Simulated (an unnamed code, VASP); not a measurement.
## One calculation of Tc, two programs

```
Tc
1.0
     0.00000    1.95000    1.95000
     1.95000    0.00000    1.95000
     1.95000    1.95000    0.00000
Tc
1
Direct
  0.00000 0.00000 0.00000
```

Alike in both runs: functional LDA; k mesh 7 × 7 × 7; occupations fermi-dirac, width 0.05 eV; no spin polarisation.

|  | VASP | unnamed code |
| --- | --- | --- |
| version | VASP 6.6.1 | unnamed code |
| potentials or method | VASP PAW LDA potentials, release 64 (Tc_pv) | unnamed-code PAW earlier set |
| plane-wave cutoff (eV) | 520 | 500 |
| valence electrons in the cell | 13 | 15 |
| task | single point | projected density of states |

|  | VASP | unnamed code | unnamed code less VASP |
| --- | --- | --- | --- |
| gap on the k mesh at the Fermi level (eV) | none | none | - |
| pressure (GPa) | -19.9 | -19.9 | -0.05 |

LDA's correlation is that of Perdew and Zunger in VASP and of Perdew and Wang (1992) in the unnamed code. A gap of «none» marks a metal or a gap that the smearing closes. VASP's potentials hold 13 valence electrons a cell and the unnamed code's 15, so a difference there can come from the potentials and not from the codes.

The k mesh is coarse, so the values compare programs but aren't converged.

Cost of the runs:

|  | VASP | unnamed code |
| --- | --- | --- |
| wall time | not given | 0.61 s |
| run on | 1 core | 2 threads |
| processor | Intel Xeon 6975P-C (Granite Rapids) | Arm Neoverse V1 |
| launch command | `mpirun -np 1 vasp_std > vasp.out` | `dft run input.yaml --threads 2 --pin off --max-ram 5632MiB --backend cpu --events-out ev --progress --plain --runs-dir out` |

Each time is that of a single run on a shared host, so it is rough. A run may also have computed things that aren't shown. The unnamed code was a development build.
